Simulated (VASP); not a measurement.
# C (R-3m) in VASP: further runs

Runs on C. Level: PBEsol. Tasks: single point.

All numbers are computed with VASP 6.6.1; they aren't measurements. Logs are shortened: lines on timing, memory, paths and dates and some standing lists are left out, and cuts for length are marked.

## Step 1: The cell of the first run

It takes space group R-3m (No. 166, trigonal). The conventional cell has a = 2.481 Å, b = 2.481 Å, c = 10.041 Å, α = 90.00°, β = 90.00°, γ = 120.00°. C (site symmetry 3m) has 3 C at 1.43 Å within 1.9 Å.

## Step 2: Single point, PBEsol (equal xx and yy strain of +1 %)

INCAR

```
SYSTEM = C
PREC = Accurate
ENCUT = 520
EDIFF = 1E-6
ISMEAR = -1
SIGMA = 0.03
LREAL = .False.
LASPH = .True.
NELM = 100
ALGO = Normal
ISIF = 2
LWAVE = .False.
LCHARG = .False.
GGA = PS
NBANDS = 11
```

KPOINTS

```
regular mesh
0
Gamma
  17 17 17
  0 0 0
```

POSCAR

```
C
1.0
    1.2403066100      0.7160913551      3.3470108394
   -1.2403066100      0.7160913551      3.3470108394
    0.0000000000     -1.4321827102      3.3470108394
C
2
Direct
    0.1640000000      0.1640000000      0.1640000000
    0.8360000000      0.8360000000      0.8360000000
```

Potentials or basis: VASP PAW PBE potentials, release 64 (C).

Started as:

```bash
$ cat potpaw_PBE.64/C/POTCAR > POTCAR
$ mpirun -np 1 vasp_std > vasp.out
```

OUTCAR:

```text
SYSTEM = C
   PREC = Accurate
   ENCUT = 520
   EDIFF = 1E-6
   ISMEAR = -1
   LREAL = .False.
   LASPH = .True.
   NELM = 100
   ISIF = 2
   GGA = PS

 ion  position               nearest neighbor table
   1  0.164  0.164  0.164-   2 1.43   2 1.43   2 1.43
   2  0.836  0.836  0.836-   1 1.43   1 1.43   1 1.43

  LATTYP: Found a trigonal (rhomboedric) cell.
 ALAT       =     3.6405533748
 COS(alpha) =     0.7678582219

  Lattice vectors:

 A1 = (   1.2403066100,   0.7160913551,   3.3470108394)
 A2 = (  -1.2403066100,   0.7160913551,   3.3470108394)
 A3 = (   0.0000000000,  -1.4321827102,   3.3470108394)

Analysis of symmetry for initial positions (statically):
=====================================================================
 Subroutine PRICEL returns:
 Original cell was already a primitive cell.

 Routine SETGRP: Setting up the symmetry group for a
 trigonal (rhombohedral) supercell.

 Subroutine GETGRP returns: Found 12 space group operations
 (whereof 12 operations were pure point group operations)
 out of a pool of 12 trial point group operations.

The static configuration has the point symmetry D_3d.

Analysis of symmetry for dynamics (positions and initial velocities):
=====================================================================
 Subroutine PRICEL returns:
 Original cell was already a primitive cell.

 Routine SETGRP: Setting up the symmetry group for a
 trigonal (rhombohedral) supercell.

 Subroutine GETGRP returns: Found 12 space group operations
 (whereof 12 operations were pure point group operations)
 out of a pool of 12 trial point group operations.

The dynamic configuration has the point symmetry D_3d.

 Subroutine INISYM returns: Found 12 space group operations
 (whereof 12 operations are pure point group operations),
 and found     1 'primitive' translations

----------------------------------------------------------------------------------------

                                     Primitive cell

  volume of cell :      17.8363

  direct lattice vectors                    reciprocal lattice vectors
     1.240306610  0.716091355  3.347010839     0.403126127  0.232744978  0.099591352
    -1.240306610  0.716091355  3.347010839    -0.403126127  0.232744978  0.099591352
     0.000000000 -1.432182710  3.347010839     0.000000000 -0.465489956  0.099591352

  length of vectors
     3.640553375  3.640553375  3.640553375     0.476024512  0.476024512  0.476024512

  position of ions in fractional coordinates (direct lattice)
     0.164000000  0.164000000  0.164000000
[... 85 lines left out ...]
   ISYM   =      2    0-nonsym 1-usesym 2-fastsym
   POTIM  = 0.5000    time-step for ionic-motion
   TEBEG  =    0.0;   TEEND  =   0.0 temperature during run
   PSTRESS=    0.0 pullay stress
   NELECT =       8.0000    total number of electrons
   NUPDOWN=      -1.0000    fix difference up-down
   EMIN   =  10.00;   EMAX   =-10.00  energy-range for DOS
   EFERMI =   0.00;   METHOD = LEGACY
   ISMEAR =    -1;   SIGMA  =   0.03  broadening in eV -4-tet -1-fermi 0-gaus
   EFERMI_NEDOS =   21; number of points for ismear=-14 and -15
   IALGO  =     38    algorithm
   IMIX   =      4    mixing-type and parameters
     AMIX     =   0.40;   BMIX     =  1.00
     AMIX_MAG =   1.60;   BMIX_MAG =  1.00
  volume/ion in A,a.u.               =       8.92        60.18
  Fermi-wavevector in a.u.,A,eV,Ry     =   1.253149  2.368109 21.366366  1.570384
  Thomas-Fermi vector in A             =   2.387016
   LORBIT       =      0    0 simple, 1 ext, 2 COOP (PROOUT), +10 PAW based schemes
   GGA     = PS    functional components
   LHFCALC =     F    Hartree Fock is set to
   AEXX    =    0.0000 exact exchange contribution
   IVDW    =     0    specifies the selected vdW correction
   LEPSILON=     F    determine dielectric tensor
   LRPA    =     F    only Hartree local field effects (RPA)
 non-spin polarized calculation
  energy-cutoff  :      520.00
  volume of cell :       17.84
 maximum number of plane-waves:       494
   NGX = 13   NGY = 13   NGZ = 13

 number of electron       8.0000000 magnetization

 Free energy of the ion-electron system (eV)
  ---------------------------------------------------
  ext. energy  EPLUGINS =         0.00000000
  ---------------------------------------------------
  free energy    TOTEN  =       -19.25352118 eV

  energy without entropy =      -19.25351507  energy(sigma->0) =      -19.25351812

 E-fermi :   4.5575     XC(G=0): -10.5297

 val. band max:        4.3835185836   @ k =  -0.1765   0.4706   0.1176
 cond. band min:       4.7317203724   @ k =  -0.1765   0.4706   0.1176
 fundamental gap:      0.3482017889
 Fermi energy:         4.5575470491

 k-point     1 :       0.0000    0.0000    0.0000
  band No.  band energies     occupation
      1     -14.9569      2.00000
      2      -1.8901      2.00000
      3       1.5643      2.00000
      4       1.5643      2.00000
      5       8.5783      0.00000
      6      12.7274      0.00000
      7      12.7274      0.00000
      8      15.6985      0.00000
      9      16.8390      0.00000
     10      26.6955      0.00000
     11      30.0453      0.00000
[... 309 lines left out ...]
 k-point    24 :      -0.1176    0.0588   -0.0000
  band No.  band energies     occupation
      1     -14.3845      2.00000
      2      -1.2630      2.00000
      3      -0.3633      2.00000
      4       0.4598      2.00000
      5       9.2629      0.00000
      6      12.9831      0.00000
      7      13.9407      0.00000
      8      14.6052      0.00000
      9      18.0466      0.00000
     10      25.7981      0.00000
     11      28.2903      0.00000

 [... further k-points ...]

------------------------ aborting loop because EDIFF is reached ----------------------------------------

  FORCE on cell =-STRESS in cart. coord.  units (eV):
  Direction    XX          YY          ZZ          XY          YZ          ZX
  --------------------------------------------------------------------------------------
  -------------------------------------------------------------------------------------
  Total       -1.0957452     -1.0957452      0.0963476      0.0000000      0.0000000      0.0000000
  in kB      -98.4270077    -98.4270077      8.6545704      0.0000000      0.0000000      0.0000000
  external PRESSURE =     -62.7331483 kB  Pullay stress =       0.0000000 kB

 VOLUME and BASIS-vectors are now :
 -----------------------------------------------------------------------------
  energy-cutoff  :      520.00
  volume of cell :       17.84
      direct lattice vectors                 reciprocal lattice vectors
     1.240306610  0.716091355  3.347010839     0.403126127  0.232744978  0.099591352
    -1.240306610  0.716091355  3.347010839    -0.403126127  0.232744978  0.099591352
     0.000000000 -1.432182710  3.347010839     0.000000000 -0.465489956  0.099591352

 POSITION                                       TOTAL-FORCE (eV/Angst)
 -----------------------------------------------------------------------------------
      0.00000      0.00000      1.64673         0.000000      0.000000      0.870560
      0.00000      0.00000      8.39430         0.000000     -0.000000     -0.870560
 -----------------------------------------------------------------------------------
    total drift:                                0.000000     -0.000000      0.000000

  FREE ENERGIE OF THE ION-ELECTRON SYSTEM (eV)
  ---------------------------------------------------
  free  energy   TOTEN  =       -19.2535211759 eV

  energy  without entropy=      -19.2535150680  energy(sigma->0) =      -19.25351812
```

OSZICAR:

```text
N       E                     dE             d eps       ncg     rms          rms(c)
DAV:   1     0.488944983415E+01    0.48894E+01   -0.45365E+03 11046   0.663E+02
DAV:   2    -0.197573279923E+02   -0.24647E+02   -0.23352E+02 14163   0.130E+02
DAV:   3    -0.203386026284E+02   -0.58127E+00   -0.58000E+00 13621   0.167E+01
DAV:   4    -0.203406894156E+02   -0.20868E-02   -0.20866E-02 12584   0.123E+00
DAV:   5    -0.203406967919E+02   -0.73762E-05   -0.73761E-05 13646   0.673E-02    0.619E+00
DAV:   6    -0.195143277892E+02    0.82637E+00   -0.70441E-01 12608   0.480E+00    0.357E+00
DAV:   7    -0.192519940889E+02    0.26233E+00   -0.77488E-01 12975   0.509E+00    0.919E-01
DAV:   8    -0.192536755867E+02   -0.16815E-02   -0.17716E-02 12080   0.851E-01    0.114E-01
DAV:   9    -0.192534770369E+02    0.19855E-03   -0.50888E-04 12989   0.139E-01    0.517E-02
DAV:  10    -0.192535216024E+02   -0.44565E-04   -0.89068E-05 12384   0.635E-02    0.237E-02
DAV:  11    -0.192535211759E+02    0.42657E-06   -0.43000E-06 12959   0.118E-02
   1 F= -.19253521E+02 E0= -.19253518E+02  d E =-.610786E-05
```

stdout:

```text
POSCAR found type information on POSCAR C
 POSCAR found :  1 types and       2 ions
 scaLAPACK will be used
 -----------------------------------------------------------------------------
|                                                                             |
|                                                                             |
|     You enforced a specific xc type in the INCAR file but a different       |
|     I HOPE YOU KNOW WHAT YOU ARE DOING!                                     |
|                                                                             |
 -----------------------------------------------------------------------------

 LDA part: xc-table for (Slater+PW92), standard interpolation
 POSCAR, INCAR and KPOINTS ok, starting setup
 FFT: planning ... GRIDC
 FFT: planning ... GRID_SOFT
 FFT: planning ... GRID
 WAVECAR not read
 entering main loop
```

Run time: 66 s. Hardware: 1 thread of AMD EPYC 9R45 (Zen 5), shared host; peak memory 0.17 GiB.

Results:

```yaml
Free_energy: -19.2535 eV
Pressure: -6.3 GPa
Largest_force: 0.871 eV/Å
```

Forces in eV/Å, atoms in the order of the input:
```
C    0.000  0.000  0.871
C    0.000  0.000 -0.871
```

Caveat: the cell differs from its parent crystal (equal xx and yy strain of +1 %); the stress differs along the axes, from -10 to 1 GPa; this functional lacks dispersion, which binds layers or chains, so the pressure and a relaxed spacing across them are unreliable; the PAW data sets were made with another functional, which shifts forces and pressure a little.

## Step 3: Single point, PBEsol (9.09 Å³/atom)

This run uses another cell than the first one, of 9.09 Å³/atom.

INCAR

```
  PREC = Accurate
  ENCUT = 520
  EDIFF = 1E-6
  ISMEAR = -1
  SIGMA = 0.03
  LREAL = F
  LASPH = T
  NELM = 60
  ALGO = Normal
  ISIF = 2
  LWAVE = F
  LCHARG = F
  GGA = PS
  NBANDS = 11
```

KPOINTS

```
regular mesh
0
Gamma
  17 17 17
```

POSCAR

```
C
1.0
    1.2441864411      0.7183313767      3.3910555066
   -1.2441864411      0.7183313767      3.3910555066
    0.0000000000     -1.4366627533      3.3910555066
C
2
Direct
    0.1640000000      0.1640000000      0.1640000000
    0.8360000000      0.8360000000      0.8360000000
```

Potentials or basis: VASP PAW PBE potentials, release 64 (C).

Started as:

```bash
$ cat potpaw_PBE.64/C/POTCAR > POTCAR
$ mpirun -np 1 vasp_std > vasp.out
```

OUTCAR:

```text
PREC = Accurate
   ENCUT = 520
   EDIFF = 1E-6
   ISMEAR = -1
   LREAL = F
   LASPH = T
   NELM = 60
   ISIF = 2
   GGA = PS

 ion  position               nearest neighbor table
   1  0.164  0.164  0.164-   2 1.44   2 1.44   2 1.44
   2  0.836  0.836  0.836-   1 1.44   1 1.44   1 1.44

  LATTYP: Found a trigonal (rhomboedric) cell.
 ALAT       =     3.6828327841
 COS(alpha) =     0.7717362630

  Lattice vectors:

[... 511 lines left out ...]
      4       0.2945      2.00000
      5       9.0270      0.00000
      6      12.7421      0.00000
      7      13.6911      0.00000
      8      14.3442      0.00000
      9      17.6786      0.00000
     10      25.4959      0.00000
     11      27.9685      0.00000

 [... further k-points ...]
[... 5 lines left out ...]
  --------------------------------------------------------------------------------------
  -------------------------------------------------------------------------------------
  Total       -1.5043266     -1.5043266      0.0585721      0.0000000      0.0000000      0.0000000
  in kB     -132.5428379   -132.5428379      5.1606527      0.0000000      0.0000000      0.0000000
  external PRESSURE =     -86.6416744 kB  Pullay stress =       0.0000000 kB

 VOLUME and BASIS-vectors are now :
 -----------------------------------------------------------------------------
  energy-cutoff  :      520.00
  volume of cell :       18.18
      direct lattice vectors                 reciprocal lattice vectors
     1.244186441  0.718331377  3.391055507     0.401869031  0.232019193  0.098297811
    -1.244186441  0.718331377  3.391055507    -0.401869031  0.232019193  0.098297811
     0.000000000 -1.436662753  3.391055507     0.000000000 -0.464038387  0.098297811

 POSITION                                       TOTAL-FORCE (eV/Angst)
 -----------------------------------------------------------------------------------
      0.00000      0.00000      1.66840         0.000000      0.000000      0.887017
      0.00000      0.00000      8.50477         0.000000     -0.000000     -0.887017
 -----------------------------------------------------------------------------------
    total drift:                                0.000000     -0.000000      0.000000

  FREE ENERGIE OF THE ION-ELECTRON SYSTEM (eV)
  ---------------------------------------------------
  free  energy   TOTEN  =       -19.2466492945 eV

  energy  without entropy=      -19.2466454098  energy(sigma->0) =      -19.24664735
```

Wall time 64 s (1 thread of AMD EPYC 9R45 (Zen 5), shared host); peak memory 0.18 GiB.

Results:

```
Free energy   : -19.2466 eV
Pressure      : -8.7 GPa
Largest force : 0.887 eV/Å
```

Forces in eV/Å, atoms in the order of the input:
```
C    0.000  0.000  0.887
C    0.000  0.000 -0.887
```

Caveat: the stress differs along the axes, from -13 to 1 GPa; this functional lacks dispersion, which binds layers or chains, so the pressure and a relaxed spacing across them are unreliable; the PAW data sets were made with another functional, which shifts forces and pressure a little.

## Step 4: Single point, PBEsol (equal xx and yy strain of +2 %)

INCAR

```
SYSTEM = C
ALGO = Normal
EDIFF = 1E-6
ENCUT = 520
GGA = PS
ISIF = 2
ISMEAR = -1
LASPH = .True.
LCHARG = .False.
LREAL = .False.
LWAVE = .False.
NBANDS = 11
NELM = 100
PREC = Accurate
SIGMA = 0.03
```

KPOINTS

```
k-points
0
Gamma
  17 17 17
  0 0 0
```

POSCAR

```
C
1.0
    1.2525868734      0.7231813685      3.3470108394
   -1.2525868734      0.7231813685      3.3470108394
    0.0000000000     -1.4463627371      3.3470108394
C
2
Direct
    0.1640000000      0.1640000000      0.1640000000
    0.8360000000      0.8360000000      0.8360000000
```

Started as:

```bash
$ cat potpaw_PBE.64/C/POTCAR > POTCAR
$ mpirun -np 1 vasp_std > vasp.out
```

It took 65 s on 1 thread of AMD EPYC 9R45 (Zen 5), shared host; peak memory 0.18 GiB.

The run converged. Its results:

- Free energy: -19.2195 eV
- Pressure: -13.6 GPa
- Largest force: 0.868 eV/Å

Forces on the atoms (eV/Å):
```
C    0.000  0.000  0.868
C    0.000  0.000 -0.868
```

Stress tensor (GPa, compression positive):
```
-20.90   0.00   0.00
  0.00 -20.90   0.00
  0.00   0.00   0.89
```

Caveat: the cell differs from its parent crystal (equal xx and yy strain of +2 %); the stress differs along the axes, from -21 to 1 GPa; this functional lacks dispersion, which binds layers or chains, so the pressure and a relaxed spacing across them are unreliable; the PAW data sets were made with another functional, which shifts forces and pressure a little.

(Continued in part 2 of 2.)
